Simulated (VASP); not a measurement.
# SnO (P4/nmm) in VASP: single point with PBEsol+D3(BJ)

Aim: the single point of SnO with PBEsol+D3(BJ).

Program: VASP 6.6.1. These are calculated values, not measurements. Logs are shortened: lines on timing, memory, paths and dates and some standing lists are left out, and cuts for length are marked.

### 1 The cell of the first run

The structure is tetragonal, space group P4/nmm (No. 129). Conventional cell: a = 3.802 Å, b = 3.802 Å, c = 4.836 Å, α = 90.00°, β = 90.00°, γ = 90.00°. Within 2.9 Å of Sn (site symmetry 4mm) lie 4 O at 2.22 Å. Within 2.9 Å of O (site symmetry -4m2) lie 4 Sn at 2.22 Å and 4 O at 2.69 Å.

### 2 Single point, PBEsol+D3(BJ)

INCAR

```
PREC = Accurate
ENCUT = 520
EDIFF = 1E-7
ISMEAR = 0
SIGMA = 0.15
LREAL = False
LASPH = True
NELM = 60
ALGO = Normal
ISIF = 2
LWAVE = False
LCHARG = False
GGA = PS
IVDW = 12
NBANDS = 28
```

KPOINTS

```
regular mesh
0
Gamma
  12 12 10
```

POSCAR

```
SnO
1.0
    3.8020000000      0.0000000000      0.0000000000
    0.0000000000      3.8020000000      0.0000000000
    0.0000000000      0.0000000000      4.8360000000
Sn O
2 2
Direct
    0.0000000000      0.5000000000      0.2385000000
    0.5000000000      0.0000000000      0.7615000000
    0.0000000000      0.0000000000      0.0000000000
    0.5000000000      0.5000000000      0.0000000000
```

Potentials or basis: VASP PAW PBE potentials, release 64 (Sn_d, O).

Run with:

```sh
$ cat potpaw_PBE.64/Sn_d/POTCAR potpaw_PBE.64/O/POTCAR > POTCAR
$ mpirun -np 1 vasp_std > vasp.out
```

OUTCAR:

```text
PREC = Accurate
   ENCUT = 520
   EDIFF = 1E-7
   ISMEAR = 0
   LREAL = False
   LASPH = True
   NELM = 60
   ISIF = 2
   GGA = PS
   IVDW = 12
 IVDW          = 12

 ion  position               nearest neighbor table
   1  0.000  0.500  0.239-   3 2.22   4 2.22   3 2.22   4 2.22   2 3.54   2 3.54   2 3.54   2 3.54
                             2 3.69   2 3.69   2 3.69   2 3.69
   2  0.500  0.000  0.761-   3 2.22   4 2.22   4 2.22   3 2.22   1 3.54   1 3.54   1 3.54   1 3.54
                             1 3.69   1 3.69   1 3.69   1 3.69
   3  0.000  0.000  0.000-   1 2.22   2 2.22   1 2.22   2 2.22
   4  0.500  0.500  0.000-   1 2.22   2 2.22   2 2.22   1 2.22

  LATTYP: Found a simple tetragonal cell.
 ALAT       =     3.8020000000
 C/A-ratio  =     1.2719621252

  Lattice vectors:

 A1 = (   3.8020000000,   0.0000000000,   0.0000000000)
 A2 = (   0.0000000000,   3.8020000000,   0.0000000000)
 A3 = (   0.0000000000,   0.0000000000,   4.8360000000)

Analysis of symmetry for initial positions (statically):
=====================================================================
 Subroutine PRICEL returns:
 Original cell was already a primitive cell.

 Routine SETGRP: Setting up the symmetry group for a
 simple tetragonal supercell.

 Subroutine GETGRP returns: Found 16 space group operations
 (whereof  8 operations were pure point group operations)
 out of a pool of 16 trial point group operations.

The static configuration has the point symmetry D_2d.
 The point group associated with its full space group is D_4h.

Analysis of symmetry for dynamics (positions and initial velocities):
=====================================================================
 Subroutine PRICEL returns:
 Original cell was already a primitive cell.

 Routine SETGRP: Setting up the symmetry group for a
 simple tetragonal supercell.

 Subroutine GETGRP returns: Found 16 space group operations
 (whereof  8 operations were pure point group operations)
 out of a pool of 16 trial point group operations.

The dynamic configuration has the point symmetry D_2d.
 The point group associated with its full space group is D_4h.

 Subroutine INISYM returns: Found 16 space group operations
 (whereof  8 operations are pure point group operations),
 and found     1 'primitive' translations

----------------------------------------------------------------------------------------

                                     Primitive cell

  volume of cell :      69.9054

  direct lattice vectors                    reciprocal lattice vectors
     3.802000000  0.000000000  0.000000000     0.263019463  0.000000000  0.000000000
     0.000000000  3.802000000  0.000000000     0.000000000  0.263019463  0.000000000
     0.000000000  0.000000000  4.836000000     0.000000000  0.000000000  0.206782465

  length of vectors
     3.802000000  3.802000000  4.836000000     0.263019463  0.263019463  0.206782465

  position of ions in fractional coordinates (direct lattice)
     0.000000000  0.500000000  0.238500000
     0.500000000  0.000000000  0.761500000
     0.000000000  0.000000000  0.000000000
     0.500000000  0.500000000  0.000000000

  ion indices of the primitive-cell ions
   primitive index   ion index
                 1           1
                 2           2
                 3           3
                 4           4

----------------------------------------------------------------------------------------

 KPOINTS: regular mesh

Automatic generation of k-mesh.
 Grid dimensions read from file:
 generate k-points for:   12   12   10

 Generating k-lattice:

  Cartesian coordinates                     Fractional coordinates (reciprocal lattice)
     0.021918289  0.000000000  0.000000000     0.083333333  0.000000000  0.000000000
     0.000000000  0.021918289  0.000000000     0.000000000  0.083333333  0.000000000
     0.000000000  0.000000000  0.020678246     0.000000000  0.000000000  0.100000000

  Length of vectors
     0.021918289  0.021918289  0.020678246

  Shift w.r.t. Gamma in fractional coordinates (k-lattice)
     0.000000000  0.000000000  0.000000000

 Subroutine IBZKPT returns following result:
 ===========================================

 Found    168 irreducible k-points:

 Following reciprocal coordinates:
            Coordinates               Weight
  0.000000  0.000000  0.000000      1.000000
  0.083333  0.000000  0.000000      4.000000
  0.166667  0.000000  0.000000      4.000000
  0.250000  0.000000  0.000000      4.000000
  0.333333  0.000000  0.000000      4.000000
  0.416667  0.000000  0.000000      4.000000
[... 16 lines left out ...]
  0.333333  0.333333  0.000000      4.000000
  0.416667  0.333333  0.000000      8.000000
 [... further k-points ...]
   k-points           NKPTS =    168   k-points in BZ     NKDIM =    168   number of bands    NBANDS=     28
   number of dos      NEDOS =    301   number of ions     NIONS =      4
   total plane-waves  NPLWV =  28224
   dimension x,y,z NGX =    28 NGY =   28 NGZ =   36
   dimension x,y,z NGXF=    56 NGYF=   56 NGZF=   72
   ions per type =               2   2
   NGX,Y,Z   is equivalent  to a cutoff of  12.24, 12.24, 12.38 a.u.
   NGXF,Y,Z  is equivalent  to a cutoff of  24.49, 24.49, 24.75 a.u.
 SYSTEM =  unknown system
   PREC   = accura    normal or accurate (medium, high low for compatibility)
   ISTART =      0    job   : 0-new  1-cont  2-samecut
   ICHARG =      2    charge: 1-file 2-atom 10-const
   ISPIN  =      1    spin polarized calculation?
   LNONCOLLINEAR =      F non collinear calculations
   LSORBIT =      F    spin-orbit coupling
   LASPH  =      T    aspherical Exc in radial PAW
   ENCUT  =  520.0 eV  38.22 Ry    6.18 a.u.   7.07  7.07  8.99*2*pi/ulx,y,z
   NELM   =     60;   NELMIN=  2; NELMDL= -5     # of ELM steps
   EDIFF  = 0.1E-06   stopping-criterion for ELM
   LREAL  =      F    real-space projection
   EDIFFG = 0.1E-05   stopping-criterion for IOM
   NSW    =      0    number of steps for IOM
   IBRION =     -1    ionic relax: 0-MD 1-quasi-New 2-CG
   NFREE  =      0    steps in history (QN), initial steepest desc. (CG)
   ISIF   =      2    stress and relaxation
   ISYM   =      2    0-nonsym 1-usesym 2-fastsym
   POTIM  = 0.5000    time-step for ionic-motion
   TEBEG  =    0.0;   TEEND  =   0.0 temperature during run
   PSTRESS=    0.0 pullay stress
   NELECT =      40.0000    total number of electrons
   NUPDOWN=      -1.0000    fix difference up-down
   EMIN   =  10.00;   EMAX   =-10.00  energy-range for DOS
   EFERMI =   0.00;   METHOD = LEGACY
   ISMEAR =     0;   SIGMA  =   0.15  broadening in eV -4-tet -1-fermi 0-gaus
   EFERMI_NEDOS =   21; number of points for ismear=-14 and -15
   IALGO  =     38    algorithm
   IMIX   =      4    mixing-type and parameters
     AMIX     =   0.40;   BMIX     =  1.00
     AMIX_MAG =   1.60;   BMIX_MAG =  1.00
  volume/ion in A,a.u.               =      17.48       117.94
  Fermi-wavevector in a.u.,A,eV,Ry     =   1.359121  2.568365 25.132801  1.847209
  Thomas-Fermi vector in A             =   2.485896
   LORBIT       =      0    0 simple, 1 ext, 2 COOP (PROOUT), +10 PAW based schemes
   GGA     = PS    functional components
   LHFCALC =     F    Hartree Fock is set to
   AEXX    =    0.0000 exact exchange contribution
   IVDW    =    12    specifies the selected vdW correction
   LEPSILON=     F    determine dielectric tensor
   LRPA    =     F    only Hartree local field effects (RPA)
 non-spin polarized calculation
 Gauss-broadening in eV      SIGMA  =   0.15
  energy-cutoff  :      520.00
  volume of cell :       69.91
 maximum number of plane-waves:      1904
   NGX = 15   NGY = 15   NGZ = 17

 number of electron      39.9999990 magnetization

 Free energy of the ion-electron system (eV)
  ---------------------------------------------------
  ext. energy  EPLUGINS =         0.00000000
  ---------------------------------------------------
  free energy    TOTEN  =       -24.21199770 eV

  energy without entropy =      -24.21078098  energy(sigma->0) =      -24.21138934

 E-fermi :   7.1532     XC(G=0): -10.4978

 val. band max:        7.0561815632   @ k =   0.0833   0.0833   0.0000
 cond. band min:       7.2078516091   @ k =   0.5000   0.5000   0.1000
 fundamental gap:      0.1516700459
 Fermi energy:         7.1532202345

 k-point     1 :       0.0000    0.0000    0.0000
  band No.  band energies     occupation
      1     -14.8785      2.00000
      2     -14.4308      2.00000
      3     -14.4308      2.00000
      4     -14.4269      2.00000
      5     -14.3804      2.00000
      6     -14.3754      2.00000
[... 20 lines left out ...]
     27      13.7305      0.00000
     28      14.1086      0.00000

 k-point     2 :       0.0833    0.0000    0.0000
  band No.  band energies     occupation
      1     -14.8747      2.00000
      2     -14.4294      2.00000
      3     -14.4289      2.00000
      4     -14.4256      2.00000
      5     -14.3810      2.00000
      6     -14.3728      2.00000
[... 20 lines left out ...]
     27      13.8634      0.00000
     28      14.7172      0.00000

 k-point     3 :       0.1667    0.0000    0.0000
  band No.  band energies     occupation
      1     -14.8640      2.00000
      2     -14.4490      2.00000
      3     -14.4251      2.00000
      4     -14.4238      2.00000
      5     -14.3962      2.00000
      6     -14.3828      2.00000
[... 20 lines left out ...]
     27      14.0081      0.00000
     28      16.0111      0.00000

 k-point     4 :       0.2500    0.0000    0.0000
  band No.  band energies     occupation
      1     -14.8468      2.00000
      2     -14.5316      2.00000
      3     -14.4180      2.00000
      4     -14.4161      2.00000
      5     -14.3936      2.00000
      6     -14.3853      2.00000
[... 578 lines left out ...]
     27      14.7901      0.00000
     28      14.7901      0.00000

 k-point    23 :       0.3333    0.3333    0.0000
  band No.  band energies     occupation
      1     -14.8271      2.00000
      2     -14.7430      2.00000
      3     -14.4000      2.00000
      4     -14.3945      2.00000
      5     -14.3912      2.00000
      6     -14.3776      2.00000
[... 20 lines left out ...]
     27      14.0407      0.00000
     28      15.2175      0.00000

 k-point    24 :       0.4167    0.3333    0.0000
  band No.  band energies     occupation
      1     -14.8217      2.00000
      2     -14.7803      2.00000
      3     -14.3974      2.00000
      4     -14.3955      2.00000
      5     -14.3862      2.00000
      6     -14.3732      2.00000
[... 20 lines left out ...]
     27      14.4087      0.00000
     28      14.8212      0.00000

 [... further k-points ...]

------------------------ aborting loop because EDIFF is reached ----------------------------------------

 Edisp (eV)   -0.86370

 E8    (eV) :    -0.5713

  FORCE on cell =-STRESS in cart. coord.  units (eV):
  Direction    XX          YY          ZZ          XY          YZ          ZX
  --------------------------------------------------------------------------------------
  -------------------------------------------------------------------------------------
  Total      -0.75353    -0.75353    -0.93142     0.00000     0.00000     0.00000
  in kB     -17.27030   -17.27030   -21.34737     0.00000     0.00000     0.00000
  external pressure =      -18.63 kB  Pullay stress =        0.00 kB

 VOLUME and BASIS-vectors are now :
 -----------------------------------------------------------------------------
  energy-cutoff  :      520.00
  volume of cell :       69.91
      direct lattice vectors                 reciprocal lattice vectors
     3.802000000  0.000000000  0.000000000     0.263019463  0.000000000  0.000000000
     0.000000000  3.802000000  0.000000000     0.000000000  0.263019463  0.000000000
     0.000000000  0.000000000  4.836000000     0.000000000  0.000000000  0.206782465

 POSITION                                       TOTAL-FORCE (eV/Angst)
 -----------------------------------------------------------------------------------
      0.00000      1.90100      1.15339         0.000000     -0.000000      0.150636
      1.90100      0.00000      3.68261        -0.000000     -0.000000     -0.150636
      0.00000      0.00000      0.00000         0.000000     -0.000000      0.000000
      1.90100      1.90100      0.00000        -0.000000      0.000000      0.000000
 -----------------------------------------------------------------------------------
    total drift:                                0.000000      0.000000      0.000000

  FREE ENERGIE OF THE ION-ELECTRON SYSTEM (eV)
  ---------------------------------------------------
  free  energy   TOTEN  =       -25.0756975095 eV

  energy  without entropy=      -25.0744807873  energy(sigma->0) =      -25.07508915
```

It took 4.4 min on 1 thread of Intel Xeon Platinum 8259CL at 2.50GHz (Skylake/Cascade Lake), shared host; peak memory 0.37 GiB.

What came out:

* Free energy: -25.0757 eV
* Pressure: -1.9 GPa
* Largest force: 0.151 eV/Å
* Band gap on the k mesh: zero (filled and empty bands touch)
* Dispersion energy per atom: -0.216 eV

Forces in eV/Å, atoms in the order of the input:
```
Sn   0.000  0.000  0.151
Sn   0.000  0.000 -0.151
O    0.000  0.000  0.000
O    0.000  0.000  0.000
```

Levels at points of the mesh, in eV from the Fermi level:
```
           k point  band 17  band 18  band 19  band 20  band 21  band 22  band 23  band 24
(0.00, 0.00, 0.00)    -3.61    -3.30    -3.30    -0.11     1.94     4.18     4.55     4.55
(0.50, 0.00, 0.00)    -5.00    -5.00    -2.85    -2.85     3.04     3.04     5.78     5.78
(0.50, 0.50, 0.00)    -2.63    -2.63    -2.00    -2.00    -0.10    -0.10     4.25     4.25
(0.00, 0.00, 0.50)    -3.32    -3.32    -3.24    -2.35     1.48     2.79     2.79     3.53
(0.50, 0.00, 0.50)    -4.96    -4.96    -1.86    -1.86     2.43     2.43     5.28     5.28
(0.50, 0.50, 0.50)    -2.82    -2.82    -2.63    -2.63     2.20     2.20     3.88     3.88
```

Caveat: semilocal functionals underestimate gaps, and a narrow one can read as zero; the PAW data sets were made with another functional, which shifts forces and pressure a little; spin-orbit coupling is left out, which moves the levels of the heavy elements.

The gap in the log of VASP goes by the Fermi energy; the results here count the filled bands.